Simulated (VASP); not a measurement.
# Mg (P6_3/mmc) in VASP: single point with r2SCAN

Aim: the single point of Mg with r2SCAN.

All numbers are computed with VASP 6.6.1; they aren't measurements. Logs are shortened: lines on timing, memory, paths and dates and some standing lists are left out, and cuts for length are marked.

### 1 The cell of the first run

The structure is hexagonal, space group P6_3/mmc (No. 194). Conventional cell: a = 3.172 Å, b = 3.172 Å, c = 5.141 Å, α = 90.00°, β = 90.00°, γ = 120.00°. Mg (site symmetry -6m2) has 12 Mg at 3.16 to 3.17 Å within 4.2 Å.

### 2 Single point, r2SCAN

POSCAR reads:

```
Mg
1.0
    3.1720232900      0.0000000000      0.0000000000
   -1.5860116400      2.7470527500      0.0000000000
    0.0000000000      0.0000000000      5.1412049000
Mg
2
Direct
    0.3333333300      0.6666666700      0.2500000000
    0.6666666700      0.3333333300      0.7500000000
```

INCAR.step1 reads:

```
SYSTEM = Mg
  PREC = Accurate
  ENCUT = 660
  ISMEAR = 0
  SIGMA = 0.1
  LREAL = .FALSE.
  LASPH = .TRUE.
  NELM = 120
  NBANDS = 9
  GGA = PE
  ALGO = Normal
  EDIFF = 1E-5
  LWAVE = .TRUE.
  LCHARG = .FALSE.
  GGA_COMPAT = .FALSE.
```

INCAR.step2 reads:

```
SYSTEM = Mg
  PREC = Accurate
  ENCUT = 660
  EDIFF = 1E-6
  ISMEAR = 0
  SIGMA = 0.1
  LREAL = .FALSE.
  LASPH = .TRUE.
  NELM = 120
  ALGO = Normal
  ISIF = 2
  LWAVE = .FALSE.
  LCHARG = .TRUE.
  METAGGA = R2SCAN
  LMIXTAU = .TRUE.
  LELF = .TRUE.
  LVHAR = .TRUE.
  NBANDS = 9
  ISTART = 1
  GGA_COMPAT = .FALSE.
```

KPOINTS reads:

```
Automatic mesh
0
G
  6 6 4
  0 0 0
```

Potentials or basis: VASP PAW PBE potentials, release 64 (Mg).

On the command line:

```
$ cat potpaw_PBE.64/Mg/POTCAR > POTCAR
$ cp INCAR.step1 INCAR
$ mpirun -np 1 vasp_std > vasp.out
$ cp INCAR.step2 INCAR
$ mpirun -np 1 vasp_std > vasp.out
```

OUTCAR:

```text
SYSTEM = Mg
   PREC = Accurate
   ENCUT = 660
   EDIFF = 1E-6
   ISMEAR = 0
   LREAL = .FALSE.
   LASPH = .TRUE.
   NELM = 120
   ISIF = 2
   METAGGA = R2SCAN
   ISTART = 1

 ion  position               nearest neighbor table
   1  0.333  0.667  0.250-   2 3.16   2 3.16   2 3.16   2 3.16   2 3.16   2 3.16
   2  0.667  0.333  0.750-   1 3.16   1 3.16   1 3.16   1 3.16   1 3.16   1 3.16

  LATTYP: Found a hexagonal cell.
 ALAT       =     3.1720232900
 C/A-ratio  =     1.6207967061

  Lattice vectors:

 A1 = (   3.1720232900,   0.0000000000,   0.0000000000)
 A2 = (  -1.5860116400,   2.7470527500,   0.0000000000)
 A3 = (   0.0000000000,   0.0000000000,   5.1412049000)

Analysis of symmetry for initial positions (statically):
=====================================================================
 Subroutine PRICEL returns:
 Original cell was already a primitive cell.

 Routine SETGRP: Setting up the symmetry group for a
 hexagonal supercell.

 Subroutine GETGRP returns: Found 24 space group operations
 (whereof 12 operations were pure point group operations)
 out of a pool of 24 trial point group operations.

The static configuration has the point symmetry D_3d.
 The point group associated with its full space group is D_6h.

Analysis of symmetry for dynamics (positions and initial velocities):
=====================================================================
 Subroutine PRICEL returns:
 Original cell was already a primitive cell.

 Routine SETGRP: Setting up the symmetry group for a
 hexagonal supercell.

 Subroutine GETGRP returns: Found 24 space group operations
 (whereof 12 operations were pure point group operations)
 out of a pool of 24 trial point group operations.

The dynamic configuration has the point symmetry D_3d.
 The point group associated with its full space group is D_6h.

 Subroutine INISYM returns: Found 24 space group operations
 (whereof 12 operations are pure point group operations),
 and found     1 'primitive' translations

----------------------------------------------------------------------------------------

                                     Primitive cell

  volume of cell :      44.7990

  direct lattice vectors                    reciprocal lattice vectors
     3.172023290  0.000000000  0.000000000     0.315256197  0.182013250  0.000000000
    -1.586011640  2.747052750  0.000000000     0.000000000  0.364026501  0.000000000
     0.000000000  0.000000000  5.141204900     0.000000000  0.000000000  0.194506934

  length of vectors
     3.172023290  3.172023287  5.141204900     0.364026500  0.364026501  0.194506934

[... 77 lines left out ...]
   LREAL  =      F    real-space projection
[... 7 lines left out ...]
   TEBEG  =    0.0;   TEEND  =   0.0 temperature during run
   PSTRESS=    0.0 pullay stress
   NELECT =       4.0000    total number of electrons
   NUPDOWN=      -1.0000    fix difference up-down
   EMIN   =  10.00;   EMAX   =-10.00  energy-range for DOS
   EFERMI =   0.00;   METHOD = LEGACY
   ISMEAR =     0;   SIGMA  =   0.10  broadening in eV -4-tet -1-fermi 0-gaus
   EFERMI_NEDOS =   21; number of points for ismear=-14 and -15
   IALGO  =     38    algorithm
   IMIX   =      4    mixing-type and parameters
     AMIX     =   0.40;   BMIX     =  1.00
     AMIX_MAG =   1.60;   BMIX_MAG =  1.00
  volume/ion in A,a.u.               =      22.40       151.16
  Fermi-wavevector in a.u.,A,eV,Ry     =   0.731710  1.382731  7.284544  0.535399
  Thomas-Fermi vector in A             =   1.823993
   LORBIT       =      0    0 simple, 1 ext, 2 COOP (PROOUT), +10 PAW based schemes
   METAGGA = R2SCAN    functional components
   LHFCALC =     F    Hartree Fock is set to
   AEXX    =    0.0000 exact exchange contribution
   IVDW    =     0    specifies the selected vdW correction
   LEPSILON=     F    determine dielectric tensor
   LRPA    =     F    only Hartree local field effects (RPA)
 non-spin polarized calculation
 Gauss-broadening in eV      SIGMA  =   0.10
  energy-cutoff  :      660.00
  volume of cell :       44.80
 maximum number of plane-waves:      1762
 NGX is ok and might be reduce to    28

 number of electron       4.0000000 magnetization

 Free energy of the ion-electron system (eV)
  ---------------------------------------------------
  ext. energy  EPLUGINS =         0.00000000
  ---------------------------------------------------
  free energy    TOTEN  =        -8.23033871 eV

  energy without entropy =       -8.22398003  energy(sigma->0) =       -8.22715937

 E-fermi :   2.5724     XC(G=0):  -9.1195

 val. band max:        2.4743812053   @ k =   0.1667   0.1667   0.0000
 cond. band min:       2.6015943271   @ k =   0.3333   0.1667   0.0000
 fundamental gap:      0.1272131218
 Fermi energy:         2.5724012061

 k-point     1 :       0.0000    0.0000    0.0000
  band No.  band energies     occupation
      1      -4.7235      2.00000
      2       0.8371      2.00000
      3       1.5970      2.00000
      4      14.6059      0.00000
      5      14.6059      0.00000
      6      14.8119      0.00000
      7      14.8119      0.00000
      8      15.5342      0.00000
      9      17.4565      0.00000
[... 229 lines left out ...]
 k-point    21 :       0.3333    0.3333    0.5000
  band No.  band energies     occupation
      1       2.9319      0.00000
      2       2.9319      0.00000
      3       3.3703      0.00000
      4       3.3703      0.00000
      5       4.6987      0.00000
      6       4.6987      0.00000
      7      14.7755      0.00000
      8      14.7755      0.00000
      9      14.7998      0.00000

------------------------ aborting loop because EDIFF is reached ----------------------------------------

  FORCE on cell =-STRESS in cart. coord.  units (eV):
  Direction    XX          YY          ZZ          XY          YZ          ZX
  --------------------------------------------------------------------------------------
  -------------------------------------------------------------------------------------
  Total       -0.0485802     -0.0485802      0.2422374     -0.0000000     -0.0000000      0.0000000
  in kB       -1.7374066     -1.7374066      8.6633017     -0.0000000     -0.0000000      0.0000000
  external PRESSURE =       1.7294961 kB  Pullay stress =       0.0000000 kB

 VOLUME and BASIS-vectors are now :
 -----------------------------------------------------------------------------
  energy-cutoff  :      660.00
  volume of cell :       44.80
      direct lattice vectors                 reciprocal lattice vectors
     3.172023290  0.000000000  0.000000000     0.315256197  0.182013250  0.000000000
    -1.586011640  2.747052750  0.000000000     0.000000000  0.364026501  0.000000000
     0.000000000  0.000000000  5.141204900     0.000000000  0.000000000  0.194506934

 POSITION                                       TOTAL-FORCE (eV/Angst)
 -----------------------------------------------------------------------------------
     -0.00000      1.83137      1.28530         0.000000     -0.000000      0.000000
      1.58601      0.91568      3.85590        -0.000000      0.000000      0.000000
 -----------------------------------------------------------------------------------
    total drift:                                0.000000     -0.000000      0.000000

  FREE ENERGIE OF THE ION-ELECTRON SYSTEM (eV)
  ---------------------------------------------------
  free  energy   TOTEN  =        -8.2303387141 eV

  energy  without entropy=       -8.2239800323  energy(sigma->0) =       -8.22715937
```

OUTCAR.step1:

```text
SYSTEM = Mg
   PREC = Accurate
   ENCUT = 660
   ISMEAR = 0
   LREAL = .FALSE.
   LASPH = .TRUE.
[... 471 lines left out ...]
     -0.00000      1.83137      1.28530         0.000000     -0.000000      0.000000
      1.58601      0.91568      3.85590        -0.000000      0.000000      0.000000
 -----------------------------------------------------------------------------------
    total drift:                                0.000000     -0.000000      0.000000

  FREE ENERGIE OF THE ION-ELECTRON SYSTEM (eV)
  ---------------------------------------------------
  free  energy   TOTEN  =        -2.9477737506 eV

  energy  without entropy=       -2.9406782713  energy(sigma->0) =       -2.94422601
```

OSZICAR.step1:

```text
N       E                     dE             d eps       ncg     rms          rms(c)
DAV:   1     0.513330698911E+00    0.51333E+00   -0.15354E+03   378   0.389E+02
DAV:   2    -0.290465854526E+01   -0.34180E+01   -0.32588E+01   525   0.304E+01
DAV:   3    -0.296143287126E+01   -0.56774E-01   -0.56623E-01   524   0.330E+00
DAV:   4    -0.296158611968E+01   -0.15325E-03   -0.15324E-03   486   0.175E-01
DAV:   5    -0.296158686367E+01   -0.74399E-06   -0.74373E-06   458   0.110E-02    0.964E-01
DAV:   6    -0.295528392713E+01    0.63029E-02   -0.55291E-04   446   0.193E-01    0.617E-01
DAV:   7    -0.294776413803E+01    0.75198E-02   -0.21340E-03   390   0.335E-01    0.336E-02
DAV:   8    -0.294777479035E+01   -0.10652E-04   -0.14442E-05   507   0.236E-02    0.733E-03
DAV:   9    -0.294777375060E+01    0.10398E-05   -0.11293E-06   234   0.526E-03
   1 F= -.29477738E+01 E0= -.29442260E+01  d E =-.709548E-02
```

It took 56 s on 1 thread of Intel Xeon 8481C, shared host; peak memory 0.19 GiB.

What came out:

- Free energy: -8.2303 eV
- Pressure: 0.2 GPa
- Band gap on the k mesh: zero (bands 2 and 3 overlap by 1.42 eV)

Levels at points of the mesh, in eV from the Fermi level:
| k point | band 1 | band 2 | band 3 | band 4 | band 5 | band 6 | band 7 |
| --- | --- | --- | --- | --- | --- | --- | --- |
| (0.00, 0.00, 0.00) | -7.30 | -1.74 | -0.98 | 12.03 | 12.03 | 12.24 | 12.24 |
| (0.50, 0.00, 0.00) | -2.22 | -2.03 | 3.06 | 3.33 | 3.86 | 4.29 | 7.71 |
| (0.00, 0.00, 0.50) | -5.79 | -5.79 | 5.70 | 5.70 | 12.80 | 12.80 | 12.80 |
| (0.50, 0.00, 0.50) | -1.08 | -1.08 | -0.18 | -0.18 | 8.82 | 8.82 | 8.98 |

Caveat: the k points lie up to 0.38 Å⁻¹ apart, too coarse for converged energies and pressures of a metal; the PAW data sets were made with another functional, which shifts forces and pressure a little.

The gap in the log of VASP goes by the Fermi energy; the results here count the filled bands.